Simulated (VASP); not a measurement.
# GaAs (Pm-3m) in VASP: notebook

GaAs is run at these levels: PBE; tasks: single point.

Program: VASP 6.6.1. These are calculated values, not measurements. Logs are shortened: lines on timing, memory, paths and dates and some standing lists are left out, and cuts for length are marked.

### Step 1. The cell of the first run

It takes space group Pm-3m (No. 221, cubic). The conventional cell has a = 3.015 Å, b = 3.015 Å, c = 3.015 Å, α = 90.00°, β = 90.00°, γ = 90.00°. Within 3.4 Å of Ga (site symmetry m-3m) lie 8 As at 2.61 Å and 6 Ga at 3.01 Å. As (site symmetry m-3m) has 8 Ga at 2.61 Å and 6 As at 3.01 Å within 3.4 Å.

### Step 2. Single point, PBE

INCAR

```
SYSTEM = GaAs
ALGO     = Normal         ! electronic algorithm
EDIFF    = 1E-6           ! SCF threshold, eV
ENCUT    = 500            ! plane-wave cutoff, eV
GGA      = PE             ! functional
GGA_COMPAT= .FALSE.      
ISIF     = 2              ! what is computed and relaxed
ISMEAR   = -1             ! smearing method
LASPH    = .TRUE.         ! aspherical terms in the spheres
LCHARG   = .FALSE.        ! write CHGCAR
LREAL    = .FALSE.        ! projectors in reciprocal space
LWAVE    = .FALSE.        ! write WAVECAR
NBANDS   = 16             ! bands
NELM     = 120            ! most SCF steps
PREC     = Accurate       ! precision mode
SIGMA    = 0.01           ! smearing width, eV
```

KPOINTS

```
k-points
0
G
  7 7 7
  0 0 0
```

POSCAR

```
GaAs
1.0
    3.0149155835      0.0000000000      0.0000000000
    0.0000000000      3.0149155835      0.0000000000
    0.0000000000      0.0000000000      3.0149155835
Ga As
1 1
Direct
    0.0000000000      0.0000000000      0.0000000000
    0.5000000000      0.5000000000      0.5000000000
```

Potentials or basis: VASP PAW PBE potentials, release 64 (Ga_d, As).

Command:

```
> cat potpaw_PBE.64/Ga_d/POTCAR potpaw_PBE.64/As/POTCAR > POTCAR
> mpirun -np 1 vasp_std > vasp.out
```

OUTCAR:

```text
SYSTEM = GaAs
   EDIFF = 1E-6
   ENCUT = 500
   GGA = PE
   ISIF = 2
   ISMEAR = -1
   LASPH = .TRUE.
   LREAL = .FALSE.
   NELM = 120
   PREC = Accurate

 ion  position               nearest neighbor table
   1  0.000  0.000  0.000-   2 2.61   2 2.61   2 2.61   2 2.61   2 2.61   2 2.61   2 2.61   2 2.61

   2  0.500  0.500  0.500-   1 2.61   1 2.61   1 2.61   1 2.61   1 2.61   1 2.61   1 2.61   1 2.61

  LATTYP: Found a simple cubic cell.
 ALAT       =     3.0149155835

  Lattice vectors:

 A1 = (   3.0149155835,   0.0000000000,   0.0000000000)
 A2 = (   0.0000000000,   3.0149155835,   0.0000000000)
 A3 = (   0.0000000000,   0.0000000000,   3.0149155835)

Analysis of symmetry for initial positions (statically):
=====================================================================
 Subroutine PRICEL returns:
 Original cell was already a primitive cell.

 Routine SETGRP: Setting up the symmetry group for a
 simple cubic supercell.

 Subroutine GETGRP returns: Found 48 space group operations
 (whereof 48 operations were pure point group operations)
 out of a pool of 48 trial point group operations.

The static configuration has the point symmetry O_h .

Analysis of symmetry for dynamics (positions and initial velocities):
=====================================================================
 Subroutine PRICEL returns:
 Original cell was already a primitive cell.

 Routine SETGRP: Setting up the symmetry group for a
 simple cubic supercell.

 Subroutine GETGRP returns: Found 48 space group operations
 (whereof 48 operations were pure point group operations)
 out of a pool of 48 trial point group operations.

The dynamic configuration has the point symmetry O_h .

 Subroutine INISYM returns: Found 48 space group operations
 (whereof 48 operations are pure point group operations),
 and found     1 'primitive' translations

----------------------------------------------------------------------------------------

                                     Primitive cell

  volume of cell :      27.4047

  direct lattice vectors                    reciprocal lattice vectors
     3.014915584  0.000000000  0.000000000     0.331684245  0.000000000  0.000000000
     0.000000000  3.014915584  0.000000000     0.000000000  0.331684245  0.000000000
     0.000000000  0.000000000  3.014915584     0.000000000  0.000000000  0.331684245

  length of vectors
[... 76 lines left out ...]
   NELM   =    120;   NELMIN=  2; NELMDL= -5     # of ELM steps
   EDIFF  = 0.1E-05   stopping-criterion for ELM
   LREAL  =      F    real-space projection
   EDIFFG = 0.1E-04   stopping-criterion for IOM
   NSW    =      0    number of steps for IOM
   IBRION =     -1    ionic relax: 0-MD 1-quasi-New 2-CG
   NFREE  =      0    steps in history (QN), initial steepest desc. (CG)
   ISIF   =      2    stress and relaxation
   ISYM   =      2    0-nonsym 1-usesym 2-fastsym
   POTIM  = 0.5000    time-step for ionic-motion
   TEBEG  =    0.0;   TEEND  =   0.0 temperature during run
   PSTRESS=    0.0 pullay stress
   NELECT =      18.0000    total number of electrons
   NUPDOWN=      -1.0000    fix difference up-down
   EMIN   =  10.00;   EMAX   =-10.00  energy-range for DOS
   EFERMI =   0.00;   METHOD = LEGACY
   ISMEAR =    -1;   SIGMA  =   0.01  broadening in eV -4-tet -1-fermi 0-gaus
   EFERMI_NEDOS =   21; number of points for ismear=-14 and -15
   IALGO  =     38    algorithm
   IMIX   =      4    mixing-type and parameters
     AMIX     =   0.40;   BMIX     =  1.00
     AMIX_MAG =   1.60;   BMIX_MAG =  1.00
  volume/ion in A,a.u.               =      13.70        92.47
  Fermi-wavevector in a.u.,A,eV,Ry     =   1.423062  2.689197 27.553235  2.025106
  Thomas-Fermi vector in A             =   2.543700
   LORBIT       =      0    0 simple, 1 ext, 2 COOP (PROOUT), +10 PAW based schemes
   GGA     = PE    functional components
   LHFCALC =     F    Hartree Fock is set to
   AEXX    =    0.0000 exact exchange contribution
   IVDW    =     0    specifies the selected vdW correction
   LEPSILON=     F    determine dielectric tensor
   LRPA    =     F    only Hartree local field effects (RPA)
 non-spin polarized calculation
  energy-cutoff  :      500.00
  volume of cell :       27.40
 maximum number of plane-waves:       739
 NGX is ok and might be reduce to    24
   NGX = 11   NGY = 11   NGZ = 11

 number of electron      18.0000015 magnetization

 Free energy of the ion-electron system (eV)
  ---------------------------------------------------
  ext. energy  EPLUGINS =         0.00000000
  ---------------------------------------------------
  free energy    TOTEN  =        -6.11843117 eV

  energy without entropy =       -6.11685728  energy(sigma->0) =       -6.11764422

 E-fermi :   9.8277     XC(G=0): -12.4995

 val. band max:        9.4315392393   @ k =   0.1429   0.1429   0.0000
 cond. band min:       9.8386404907   @ k =   0.4286   0.2857   0.1429
 fundamental gap:      0.4071012514
 Fermi energy:         9.8276543677

 k-point     1 :       0.0000    0.0000    0.0000
  band No.  band energies     occupation
      1      -6.7384      2.00000
      2      -5.5464      2.00000
      3      -5.5464      2.00000
      4      -5.2939      2.00000
      5      -5.2939      2.00000
      6      -5.2939      2.00000
[... 357 lines left out ...]
      3      -5.5778      2.00000
      4      -5.1897      2.00000
      5      -5.1897      2.00000
      6       0.8175      2.00000
[... 8 lines left out ...]
     15      32.0091      0.00000
     16      32.4338      0.00000

------------------------ aborting loop because EDIFF is reached ----------------------------------------

  FORCE on cell =-STRESS in cart. coord.  units (eV):
  Direction    XX          YY          ZZ          XY          YZ          ZX
  --------------------------------------------------------------------------------------
  -------------------------------------------------------------------------------------
  Total        7.8676948      7.8676948      7.8676948      0.0000000     -0.0000000     -0.0000000
  in kB      459.9732960    459.9732960    459.9732960      0.0000000     -0.0000000     -0.0000000
  external PRESSURE =     459.9732960 kB  Pullay stress =       0.0000000 kB

 VOLUME and BASIS-vectors are now :
 -----------------------------------------------------------------------------
  energy-cutoff  :      500.00
  volume of cell :       27.40
      direct lattice vectors                 reciprocal lattice vectors
     3.014915584  0.000000000  0.000000000     0.331684245  0.000000000  0.000000000
     0.000000000  3.014915584  0.000000000     0.000000000  0.331684245  0.000000000
     0.000000000  0.000000000  3.014915584     0.000000000  0.000000000  0.331684245

 POSITION                                       TOTAL-FORCE (eV/Angst)
 -----------------------------------------------------------------------------------
      0.00000      0.00000      0.00000         0.000000      0.000000      0.000000
      1.50746      1.50746      1.50746         0.000000      0.000000      0.000000
 -----------------------------------------------------------------------------------
    total drift:                                0.000000      0.000000      0.000000

  FREE ENERGIE OF THE ION-ELECTRON SYSTEM (eV)
  ---------------------------------------------------
  free  energy   TOTEN  =        -6.1184311663 eV

  energy  without entropy=       -6.1168572836  energy(sigma->0) =       -6.11764422
```

Run time: 4.2 s. Hardware: 1 thread of Intel Xeon Platinum 8488C (Sapphire Rapids), shared host; peak memory 0.14 GiB.

Results:

| Quantity | Value |
| --- | --- |
| Free energy | -6.1184 eV |
| Pressure | 46.0 GPa |
| Band gap on the k mesh | zero (band 9 reaches 11.71 eV, above the bottom of band 10 at 7.85 eV) |

### Step 3. Single point, PBE

This run uses another cell than the first one, of 14.70 Å³/atom, 1.073 times its volume.

INCAR

```
SYSTEM = GaAs
  PREC = Accurate
  ENCUT = 500
  EDIFF = 1E-6
  ISMEAR = -1
  SIGMA = 0.01
  LREAL = .False.
  LASPH = .True.
  NELM = 120
  ALGO = Normal
  ISIF = 2
  LWAVE = .False.
  LCHARG = .False.
  GGA = PE
  NBANDS = 16
  GGA_COMPAT = .False.
```

KPOINTS

```
Automatic mesh
0
Gamma
  7 7 7
  0 0 0
```

POSCAR

```
GaAs
1.0
    3.0863522418      0.0000000000      0.0000000000
    0.0000000000      3.0863522418      0.0000000000
    0.0000000000      0.0000000000      3.0863522418
Ga As
1 1
Direct
    0.0000000000      0.0000000000      0.0000000000
    0.5000000000      0.5000000000      0.5000000000
```

Potentials or basis: VASP PAW PBE potentials, release 64 (Ga_d, As).

Command:

```
> cat potpaw_PBE.64/Ga_d/POTCAR potpaw_PBE.64/As/POTCAR > POTCAR
> mpirun -np 1 vasp_std > vasp.out
```

OUTCAR:

```text
SYSTEM = GaAs
   PREC = Accurate
   ENCUT = 500
   EDIFF = 1E-6
   ISMEAR = -1
   LREAL = .False.
   LASPH = .True.
   NELM = 120
   ISIF = 2
   GGA = PE

 ion  position               nearest neighbor table
   1  0.000  0.000  0.000-   2 2.67   2 2.67   2 2.67   2 2.67   2 2.67   2 2.67   2 2.67   2 2.67

   2  0.500  0.500  0.500-   1 2.67   1 2.67   1 2.67   1 2.67   1 2.67   1 2.67   1 2.67   1 2.67

  LATTYP: Found a simple cubic cell.
 ALAT       =     3.0863522418

  Lattice vectors:

 A1 = (   3.0863522418,   0.0000000000,   0.0000000000)
 A2 = (   0.0000000000,   3.0863522418,   0.0000000000)
 A3 = (   0.0000000000,   0.0000000000,   3.0863522418)

Analysis of symmetry for initial positions (statically):
=====================================================================
 Subroutine PRICEL returns:
 Original cell was already a primitive cell.

 Routine SETGRP: Setting up the symmetry group for a
 simple cubic supercell.

 Subroutine GETGRP returns: Found 48 space group operations
 (whereof 48 operations were pure point group operations)
 out of a pool of 48 trial point group operations.

The static configuration has the point symmetry O_h .

Analysis of symmetry for dynamics (positions and initial velocities):
=====================================================================
 Subroutine PRICEL returns:
 Original cell was already a primitive cell.

 Routine SETGRP: Setting up the symmetry group for a
 simple cubic supercell.

 Subroutine GETGRP returns: Found 48 space group operations
 (whereof 48 operations were pure point group operations)
 out of a pool of 48 trial point group operations.

The dynamic configuration has the point symmetry O_h .

 Subroutine INISYM returns: Found 48 space group operations
 (whereof 48 operations are pure point group operations),
 and found     1 'primitive' translations

[... 107 lines left out ...]
   IMIX   =      4    mixing-type and parameters
     AMIX     =   0.40;   BMIX     =  1.00
     AMIX_MAG =   1.60;   BMIX_MAG =  1.00
  volume/ion in A,a.u.               =      14.70        99.20
  Fermi-wavevector in a.u.,A,eV,Ry     =   1.390124  2.626953 26.292503  1.932444
  Thomas-Fermi vector in A             =   2.514089
   LORBIT       =      0    0 simple, 1 ext, 2 COOP (PROOUT), +10 PAW based schemes
   GGA     = PE    functional components
   LHFCALC =     F    Hartree Fock is set to
   AEXX    =    0.0000 exact exchange contribution
   IVDW    =     0    specifies the selected vdW correction
   LEPSILON=     F    determine dielectric tensor
   LRPA    =     F    only Hartree local field effects (RPA)
 non-spin polarized calculation
  energy-cutoff  :      500.00
  volume of cell :       29.40
 maximum number of plane-waves:       756
 NGX is ok and might be reduce to    24
   NGX = 11   NGY = 11   NGZ = 11

 number of electron      17.9999998 magnetization

 Free energy of the ion-electron system (eV)
  ---------------------------------------------------
  ext. energy  EPLUGINS =         0.00000000
  ---------------------------------------------------
  free energy    TOTEN  =        -6.58839748 eV

  energy without entropy =       -6.58689096  energy(sigma->0) =       -6.58764422

 E-fermi :   8.8558     XC(G=0): -12.1376

 val. band max:        8.5274041930   @ k =   0.1429   0.1429   0.0000
 cond. band min:       8.8679199597   @ k =   0.4286   0.2857   0.1429
 fundamental gap:      0.3405157668
 Fermi energy:         8.8557897333

 k-point     1 :       0.0000    0.0000    0.0000
  band No.  band energies     occupation
      1      -6.9370      2.00000
      2      -6.3192      2.00000
      3      -6.3192      2.00000
      4      -6.1132      2.00000
      5      -6.1132      2.00000
      6      -6.1132      2.00000
[... 357 lines left out ...]
      3      -6.3373      2.00000
      4      -6.0257      2.00000
      5      -6.0257      2.00000
      6      -0.1574      2.00000
[... 8 lines left out ...]
     15      30.0943      0.00000
     16      30.2017      0.00000

------------------------ aborting loop because EDIFF is reached ----------------------------------------

  FORCE on cell =-STRESS in cart. coord.  units (eV):
  Direction    XX          YY          ZZ          XY          YZ          ZX
  --------------------------------------------------------------------------------------
  -------------------------------------------------------------------------------------
  Total        5.6477942      5.6477942      5.6477942      0.0000000      0.0000000      0.0000000
  in kB      307.7889129    307.7889129    307.7889129      0.0000000      0.0000000      0.0000000
  external PRESSURE =     307.7889129 kB  Pullay stress =       0.0000000 kB

 VOLUME and BASIS-vectors are now :
 -----------------------------------------------------------------------------
  energy-cutoff  :      500.00
  volume of cell :       29.40
      direct lattice vectors                 reciprocal lattice vectors
     3.086352242  0.000000000  0.000000000     0.324007087  0.000000000  0.000000000
     0.000000000  3.086352242  0.000000000     0.000000000  0.324007087  0.000000000
     0.000000000  0.000000000  3.086352242     0.000000000  0.000000000  0.324007087

 POSITION                                       TOTAL-FORCE (eV/Angst)
 -----------------------------------------------------------------------------------
      0.00000      0.00000      0.00000         0.000000      0.000000      0.000000
      1.54318      1.54318      1.54318         0.000000      0.000000      0.000000
 -----------------------------------------------------------------------------------
    total drift:                                0.000000      0.000000      0.000000

  FREE ENERGIE OF THE ION-ELECTRON SYSTEM (eV)
  ---------------------------------------------------
  free  energy   TOTEN  =        -6.5883974833 eV

  energy  without entropy=       -6.5868909622  energy(sigma->0) =       -6.58764422
```

OSZICAR:

```text
N       E                     dE             d eps       ncg     rms          rms(c)
DAV:   1     0.797412248913E+02    0.79741E+02   -0.86302E+03   664   0.175E+03
DAV:   2    -0.181168787178E+01   -0.81553E+02   -0.77923E+02   720   0.304E+02
DAV:   3    -0.659857764915E+01   -0.47869E+01   -0.47681E+01   784   0.583E+01
DAV:   4    -0.664312219778E+01   -0.44545E-01   -0.44540E-01   792   0.592E+00
DAV:   5    -0.664356659395E+01   -0.44440E-03   -0.44440E-03   792   0.569E-01    0.298E+00
DAV:   6    -0.660017274011E+01    0.43394E-01   -0.56349E-02   856   0.678E+00    0.174E+00
DAV:   7    -0.658932177998E+01    0.10851E-01   -0.14821E-02   944   0.206E+00    0.396E-01
DAV:   8    -0.658840034940E+01    0.92143E-03   -0.21037E-03   840   0.788E-01    0.409E-02
DAV:   9    -0.658839806875E+01    0.22806E-05   -0.17946E-04   808   0.139E-01    0.355E-02
DAV:  10    -0.658839748334E+01    0.58541E-06   -0.43065E-06   776   0.177E-02
   1 F= -.65883975E+01 E0= -.65876442E+01  d E =-.150652E-02
```

stdout:

```text
POSCAR found type information on POSCAR GaAs
 POSCAR found :  2 types and       2 ions
 scaLAPACK will be used
 LDA part: xc-table for (Slater+PW92), standard interpolation
 POSCAR, INCAR and KPOINTS ok, starting setup
 FFT: planning ... GRIDC
 FFT: planning ... GRID_SOFT
 FFT: planning ... GRID
 WAVECAR not read
 entering main loop
```

Wall time 4.3 s (1 thread of Intel Xeon Platinum 8488C (Sapphire Rapids), shared host); peak memory 0.13 GiB.

What came out:

```
Free energy            : -6.5884 eV
Pressure               : 30.8 GPa
Band gap on the k mesh : zero (band 9 reaches 10.61 eV, above the bottom of band 10 at 6.99 eV)
```
